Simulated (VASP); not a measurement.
# SmTa3Cl2 (P3m1) in VASP: further runs

SmTa3Cl2 is run at these levels: PBE; tasks: relaxation of cell and atoms, relaxation of shape and atoms at fixed volume.

All numbers are computed with VASP 6.6.1; they aren't measurements. Logs are shortened: lines on timing, memory, paths and dates and some standing lists are left out, and cuts for length are marked.

### Step 1. The cell of the first run

The structure is trigonal, space group P3m1 (No. 156). The conventional cell has a = 4.836 Å, b = 4.836 Å, c = 6.700 Å, α = 90.00°, β = 90.00°, γ = 120.00°. Sm (site symmetry 3m) has 6 Cl at 2.79 to 2.95 Å and 5 Ta at 3.10 to 3.74 Å within 3.8 Å. Within 3.2 Å of Ta (site symmetry 3m) lie 1 Cl at 2.44 Å and 6 Ta at 2.86 to 2.90 Å. Ta (site symmetry 3m) has 1 Cl at 2.48 Å and 6 Ta at 2.80 to 2.90 Å within 3.3 Å. Within 3.7 Å of Ta (site symmetry 3m) lie 6 Ta at 2.80 to 2.86 Å and 2 Sm at 3.10 to 3.60 Å. Within 3.2 Å of Cl (site symmetry 3m) lie 1 Ta at 2.44 Å and 3 Sm at 2.79 Å and 3 Cl at 2.96 Å. Within 3.3 Å of Cl (site symmetry 3m) lie 1 Ta at 2.48 Å and 3 Sm at 2.95 Å and 3 Cl at 2.96 Å.

### Step 2. Relaxation of cell and atoms, PBE

The input, INCAR:

```
  PREC = Accurate
  ENCUT = 500
  EDIFF = 1E-7
  ISMEAR = 0
  SIGMA = 0.1
  LREAL = F
  LASPH = T
  NELM = 200
  ALGO = Normal
  ISIF = 3
  LWAVE = F
  LCHARG = F
  GGA = PE
  IBRION = 2
  NSW = 100
  EDIFFG = -0.01
  GGA_COMPAT = F
  NELMIN = 4
  LMAXMIX = 6
```

The input, KPOINTS:

```
Automatic mesh
0
Gamma
  6 6 6
```

The input, POSCAR:

```
SmTa3Cl2
1.0
    4.8361888763      0.0000000000      0.0000000000
   -2.4180944382      4.1882624244      0.0000000000
    0.0000000000      0.0000000000      6.7004137420
Sm Ta Cl
1 3 2
Direct
    0.6666666667      0.3333333333      0.9486713980
    0.0000000000      0.0000000000      0.5765372644
    0.3333333333      0.6666666667      0.4592693525
    0.6666666667      0.3333333333      0.4855677939
    0.0000000000      0.0000000000      0.9409594438
    0.3333333333      0.6666666667      0.0889947475
```

Potentials or basis: VASP PAW PBE potentials, release 64 (Sm_3, Ta_pv, Cl), 4f in core.

Run with:

```sh
$ cat potpaw_PBE.64/Sm_3/POTCAR potpaw_PBE.64/Ta_pv/POTCAR potpaw_PBE.64/Cl/POTCAR > POTCAR
$ mpirun -np 1 vasp_std > vasp.out
```

OUTCAR:

```text
PREC = Accurate
   ENCUT = 500
   EDIFF = 1E-7
   ISMEAR = 0
   LREAL = F
   LASPH = T
   NELM = 200
   ISIF = 3
   GGA = PE
   IBRION = 2
   NSW = 100
   EDIFFG = -0.01
   NELMIN = 4

 ion  position               nearest neighbor table
   1  0.667  0.333  0.949-   5 2.79   5 2.79   5 2.79   6 2.95   6 2.95   6 2.95   4 3.10   4 3.60

   2  0.000  0.000  0.577-   5 2.44   4 2.86   4 2.86   4 2.86   3 2.90   3 2.90   3 2.90
   3  0.333  0.667  0.459-   6 2.48   4 2.80   4 2.80   4 2.80   2 2.90   2 2.90   2 2.90
   4  0.667  0.333  0.486-   3 2.80   3 2.80   3 2.80   2 2.86   2 2.86   2 2.86   1 3.10   1 3.60

   5  0.000  0.000  0.941-   2 2.44   1 2.79   1 2.79   1 2.79
   6  0.333  0.667  0.089-   3 2.48   1 2.95   1 2.95   1 2.95

  LATTYP: Found a hexagonal cell.
 ALAT       =     4.8361888763
 C/A-ratio  =     1.3854739576

  Lattice vectors:

 A1 = (   4.8361888763,   0.0000000000,   0.0000000000)
 A2 = (  -2.4180944382,   4.1882624244,   0.0000000000)
 A3 = (   0.0000000000,   0.0000000000,   6.7004137420)

Analysis of symmetry for initial positions (statically):
=====================================================================
 Subroutine PRICEL returns:
 Original cell was already a primitive cell.

 Routine SETGRP: Setting up the symmetry group for a
 hexagonal supercell.

 Subroutine GETGRP returns: Found  6 space group operations
 (whereof  6 operations were pure point group operations)
 out of a pool of 24 trial point group operations.

The static configuration has the point symmetry C_3v.

Analysis of symmetry for dynamics (positions and initial velocities):
=====================================================================
 Subroutine PRICEL returns:
 Original cell was already a primitive cell.

 Routine SETGRP: Setting up the symmetry group for a
 hexagonal supercell.

 Subroutine GETGRP returns: Found  6 space group operations
 (whereof  6 operations were pure point group operations)
 out of a pool of 24 trial point group operations.

The dynamic configuration has the point symmetry C_3v.

 Subroutine INISYM returns: Found  6 space group operations
 (whereof  6 operations are pure point group operations),
 and found     1 'primitive' translations

----------------------------------------------------------------------------------------

                                     Primitive cell

  volume of cell :     135.7184

  direct lattice vectors                    reciprocal lattice vectors
     4.836188876  0.000000000  0.000000000     0.206774389  0.119381249  0.000000000
    -2.418094438  4.188262424  0.000000000     0.000000000  0.238762498  0.000000000
     0.000000000  0.000000000  6.700413742     0.000000000  0.000000000  0.149244515

  length of vectors
     4.836188876  4.836188876  6.700413742     0.238762498  0.238762498  0.149244515

  position of ions in fractional coordinates (direct lattice)
     0.666666667  0.333333333  0.948671398
     0.000000000  0.000000000  0.576537264
     0.333333333  0.666666667  0.459269353
     0.666666667  0.333333333  0.485567794
     0.000000000  0.000000000  0.940959444
     0.333333333  0.666666667  0.088994748

  ion indices of the primitive-cell ions
   primitive index   ion index
                 1           1
                 2           2
                 3           3
                 4           4
                 5           5
                 6           6

----------------------------------------------------------------------------------------

 KPOINTS: Automatic mesh

Automatic generation of k-mesh.
 Grid dimensions read from file:
 generate k-points for:    6    6    6

 Generating k-lattice:

  Cartesian coordinates                     Fractional coordinates (reciprocal lattice)
     0.034462398  0.019896875  0.000000000     0.166666667 -0.000000000  0.000000000
     0.000000000  0.039793750  0.000000000     0.000000000  0.166666667  0.000000000
     0.000000000  0.000000000  0.024874086     0.000000000  0.000000000  0.166666667

  Length of vectors
     0.039793750  0.039793750  0.024874086

  Shift w.r.t. Gamma in fractional coordinates (k-lattice)
     0.000000000  0.000000000  0.000000000

 Subroutine IBZKPT returns following result:
 ===========================================

 Found     34 irreducible k-points:

 Following reciprocal coordinates:
            Coordinates               Weight
  0.000000  0.000000  0.000000      1.000000
  0.166667  0.000000  0.000000      6.000000
  0.333333  0.000000  0.000000      6.000000
  0.500000  0.000000  0.000000      3.000000
  0.166667  0.166667  0.000000      6.000000
  0.333333  0.166667  0.000000     12.000000
[... 16 lines left out ...]
  0.500000  0.000000  0.333333      6.000000
  0.166667  0.166667  0.333333     12.000000
 [... further k-points ...]
   k-points           NKPTS =     34   k-points in BZ     NKDIM =     34   number of bands    NBANDS=     34
   number of dos      NEDOS =    301   number of ions     NIONS =      6
   total plane-waves  NPLWV =  64800
   dimension x,y,z NGX =    36 NGY =   36 NGZ =   50
   dimension x,y,z NGXF=    72 NGYF=   72 NGZF=  100
   ions per type =               1   3   2
   NGX,Y,Z   is equivalent  to a cutoff of  12.38, 12.38, 12.41 a.u.
   NGXF,Y,Z  is equivalent  to a cutoff of  24.75, 24.75, 24.81 a.u.
 SYSTEM =  unknown system
   PREC   = accura    normal or accurate (medium, high low for compatibility)
   ISTART =      0    job   : 0-new  1-cont  2-samecut
   ICHARG =      2    charge: 1-file 2-atom 10-const
   ISPIN  =      1    spin polarized calculation?
   LNONCOLLINEAR =      F non collinear calculations
   LSORBIT =      F    spin-orbit coupling
   LASPH  =      T    aspherical Exc in radial PAW
   ENCUT  =  500.0 eV  36.75 Ry    6.06 a.u.   8.82  8.82 12.22*2*pi/ulx,y,z
   NELM   =    200;   NELMIN=  4; NELMDL= -5     # of ELM steps
   EDIFF  = 0.1E-06   stopping-criterion for ELM
   LREAL  =      F    real-space projection
   EDIFFG = -.1E-01   stopping-criterion for IOM
   NSW    =    100    number of steps for IOM
   IBRION =      2    ionic relax: 0-MD 1-quasi-New 2-CG
   NFREE  =      1    steps in history (QN), initial steepest desc. (CG)
   ISIF   =      3    stress and relaxation
   ISYM   =      2    0-nonsym 1-usesym 2-fastsym
   POTIM  = 0.5000    time-step for ionic-motion
   TEBEG  =    0.0;   TEEND  =   0.0 temperature during run
   PSTRESS=    0.0 pullay stress
   NELECT =      58.0000    total number of electrons
   NUPDOWN=      -1.0000    fix difference up-down
   EMIN   =  10.00;   EMAX   =-10.00  energy-range for DOS
   EFERMI =   0.00;   METHOD = LEGACY
   ISMEAR =     0;   SIGMA  =   0.10  broadening in eV -4-tet -1-fermi 0-gaus
   EFERMI_NEDOS =   21; number of points for ismear=-14 and -15
   IALGO  =     38    algorithm
   IMIX   =      4    mixing-type and parameters
     AMIX     =   0.40;   BMIX     =  1.00
     AMIX_MAG =   1.60;   BMIX_MAG =  1.00
  volume/ion in A,a.u.               =      22.62       152.65
  Fermi-wavevector in a.u.,A,eV,Ry     =   1.233118  2.330255 20.688741  1.520580
  Thomas-Fermi vector in A             =   2.367861
   LORBIT       =      0    0 simple, 1 ext, 2 COOP (PROOUT), +10 PAW based schemes
   GGA     = PE    functional components
   LHFCALC =     F    Hartree Fock is set to
   AEXX    =    0.0000 exact exchange contribution
   IVDW    =     0    specifies the selected vdW correction
   LEPSILON=     F    determine dielectric tensor
   LRPA    =     F    only Hartree local field effects (RPA)
 conjugate gradient relaxation of ions
 non-spin polarized calculation
 Gauss-broadening in eV      SIGMA  =   0.10
  energy-cutoff  :      500.00
  volume of cell :      135.72
 maximum number of plane-waves:      3472
 NGX is ok and might be reduce to    36
   NGX = 17   NGY = 17   NGZ = 25

--------------------------------------- Ionic step        1  -------------------------------------------

 number of electron      58.0000003 magnetization

 Free energy of the ion-electron system (eV)
  ---------------------------------------------------
  ext. energy  EPLUGINS =         0.00000000
  ---------------------------------------------------
  free energy    TOTEN  =       -45.16136540 eV

  energy without entropy =      -45.13724123  energy(sigma->0) =      -45.14930332

------------------------ aborting loop because EDIFF is reached ----------------------------------------

  FORCE on cell =-STRESS in cart. coord.  units (eV):
  Direction    XX          YY          ZZ          XY          YZ          ZX
  --------------------------------------------------------------------------------------
  -------------------------------------------------------------------------------------
  Total        0.0032413      0.0032413      0.0634950     -0.0000000      0.0000000      0.0000000
  in kB        0.0382639      0.0382639      0.7495684     -0.0000000      0.0000000      0.0000000
  external PRESSURE =       0.2753654 kB  Pullay stress =       0.0000000 kB

 VOLUME and BASIS-vectors are now :
 -----------------------------------------------------------------------------
  energy-cutoff  :      500.00
  volume of cell :      135.72
      direct lattice vectors                 reciprocal lattice vectors
     4.836188876  0.000000000  0.000000000     0.206774389  0.119381249  0.000000000
    -2.418094438  4.188262424  0.000000000     0.000000000  0.238762498  0.000000000
     0.000000000  0.000000000  6.700413742     0.000000000  0.000000000  0.149244515
[... 241 lines left out ...]
 POSITION                                       TOTAL-FORCE (eV/Angst)
 -----------------------------------------------------------------------------------
      2.41935      1.39681      6.34349         0.000000     -0.000000     -0.008457
     -0.00000      0.00000      3.85286         0.000000     -0.000000     -0.016204
     -0.00000      2.79363      3.08230         0.000000     -0.000000     -0.003490
      2.41935      1.39681      3.24143        -0.000000      0.000000      0.003070
     -0.00000      0.00000      6.29479        -0.000000      0.000000      0.015032
     -0.00000      2.79363      0.59406        -0.000000      0.000000      0.010049
 -----------------------------------------------------------------------------------
    total drift:                                0.000000     -0.000000     -0.000022

  FREE ENERGIE OF THE ION-ELECTRON SYSTEM (eV)
  ---------------------------------------------------
  free  energy   TOTEN  =       -45.1619390942 eV

  energy  without entropy=      -45.1384880725  energy(sigma->0) =      -45.15021358

--------------------------------------- Ionic step        8  -------------------------------------------

 number of electron      58.0000004 magnetization

 Free energy of the ion-electron system (eV)
  ---------------------------------------------------
  ext. energy  EPLUGINS =         0.00000000
  ---------------------------------------------------
  free energy    TOTEN  =       -45.16196724 eV

  energy without entropy =      -45.13855526  energy(sigma->0) =      -45.15026125

 E-fermi :   4.6685     XC(G=0): -10.6140

 val. band max:        4.6274299889   @ k =   0.1667   0.1667   0.5000
 cond. band min:       4.6817167061   @ k =   0.3333   0.3333   0.5000
 fundamental gap:      0.0542867172
 Fermi energy:         4.6684830423

 k-point     1 :       0.0000    0.0000    0.0000
  band No.  band energies     occupation
      1     -37.1610      2.00000
      2     -29.7862      2.00000
      3     -29.7452      2.00000
      4     -29.6581      2.00000
      5     -29.6581      2.00000
      6     -29.5615      2.00000
[... 877 lines left out ...]
     33       6.6118      0.00000
     34       6.8045      0.00000

 [... further k-points ...]

------------------------ aborting loop because EDIFF is reached ----------------------------------------

  FORCE on cell =-STRESS in cart. coord.  units (eV):
  Direction    XX          YY          ZZ          XY          YZ          ZX
  --------------------------------------------------------------------------------------
  -------------------------------------------------------------------------------------
  Total        0.0017060      0.0017060      0.0027958     -0.0000000      0.0000000      0.0000000
  in kB        0.0201633      0.0201633      0.0330434     -0.0000000      0.0000000      0.0000000
  external PRESSURE =       0.0244567 kB  Pullay stress =       0.0000000 kB

 VOLUME and BASIS-vectors are now :
 -----------------------------------------------------------------------------
  energy-cutoff  :      500.00
  volume of cell :      135.56
      direct lattice vectors                 reciprocal lattice vectors
     4.838357388 -0.000000000 -0.000000000     0.206681714  0.119327743  0.000000000
    -2.419178694  4.190140411  0.000000000     0.000000000  0.238655487 -0.000000000
    -0.000000000  0.000000000  6.686574614     0.000000000 -0.000000000  0.149553405

 POSITION                                       TOTAL-FORCE (eV/Angst)
 -----------------------------------------------------------------------------------
      2.41918      1.39671      6.34113         0.000000     -0.000000     -0.004466
     -0.00000      0.00000      3.85062        -0.000000      0.000000      0.003013
     -0.00000      2.79343      3.08181        -0.000000      0.000000      0.000102
      2.41918      1.39671      3.24039         0.000000     -0.000000     -0.001271
      4.83836     -0.00000      6.29428        -0.000000      0.000000      0.000641
     -0.00000      2.79343      0.59478        -0.000000      0.000000      0.001981
 -----------------------------------------------------------------------------------
    total drift:                                0.000000     -0.000000      0.000099

  FREE ENERGIE OF THE ION-ELECTRON SYSTEM (eV)
  ---------------------------------------------------
  free  energy   TOTEN  =       -45.1619672375 eV

  energy  without entropy=      -45.1385552616  energy(sigma->0) =      -45.15026125

 reached required accuracy - stopping structural energy minimisation
```

Wall time 12 min (1 thread of Intel Xeon Platinum 8259CL at 2.50GHz (Skylake/Cascade Lake), shared host); peak memory 0.35 GiB.

What came out:

```
Free energy                           : -45.1620 eV
Relaxed volume                        : 22.59 Å³/atom
Relaxed cell                          : a = 4.838 Å, b = 4.838 Å, c = 6.687 Å, α = 90.00°, β = 90.00°, γ = 120.00°
Space group after relaxing (to 0.1 Å) : P3m1 (No. 156)
Energy gained by relaxing             : 0.1 meV/atom
Ionic steps                           : 8
Pressure after relaxing               : 0.0 GPa
Largest force after relaxing          : 0.004 eV/Å
Band gap on the k mesh                : zero (bands 29 and 30 overlap by 0.83 eV)
```

Forces on the atoms (eV/Å):
```
Sm   0.000  0.000 -0.004
Ta   0.000  0.000  0.003
Ta   0.000  0.000  0.000
Ta   0.000  0.000 -0.001
Cl   0.000  0.000  0.001
Cl   0.000  0.000  0.002
```

Step by step:
```csv
step,energy change (eV),largest force (eV/Å),pressure (GPa),volume (Å³)
1,0.0000,0.0816,0.03,135.72
2,-0.0003,0.0260,-0.05,135.79
3,-0.0003,0.0215,-0.06,135.80
4,-0.0005,0.0161,0.00,135.67
5,-0.0005,0.0187,0.06,135.55
6,-0.0006,0.0154,-0.06,135.64
7,-0.0006,0.0162,-0.03,135.61
8,-0.0006,0.0045,0.00,135.56
```

Final structure:
```
Sm Ta Cl
1.0
     4.83836    0.00000    0.00000
    -2.41918    4.19014    0.00000
     0.00000    0.00000    6.68657
Sm Ta Cl
1 3 2
Direct
  0.66667 0.33333 0.94834
  0.00000 0.00000 0.57587
  0.33333 0.66667 0.46090
  0.66667 0.33333 0.48461
  0.00000 0.00000 0.94133
  0.33333 0.66667 0.08895
```

Levels at points of the mesh, in eV from the Fermi level:
| k point | band 27 | band 28 | band 29 | band 30 | band 31 | band 32 |
| --- | --- | --- | --- | --- | --- | --- |
| (0.00, 0.00, 0.00) | -1.00 | -0.46 | 0.31 | 0.31 | 0.89 | 0.89 |
| (0.50, 0.00, 0.00) | -0.87 | -0.81 | -0.54 | -0.41 | 1.58 | 1.60 |
| (0.00, 0.00, 0.50) | -0.99 | 0.42 | 0.42 | 0.49 | 0.68 | 0.68 |
| (0.50, 0.00, 0.50) | -0.90 | -0.80 | -0.51 | 0.54 | 1.00 | 1.45 |

Caveat: spin-orbit coupling is left out, which moves the levels of the heavy elements; the 4f electrons are frozen in the core, so they carry no moment and show no levels; the run has no spin polarisation. Spin polarisation is off, so any magnetic state and its effect on volume and gap are missing.

(Part 1 of 2 ends here.)

The gap in the log of VASP goes by the Fermi energy; the results here count the filled bands.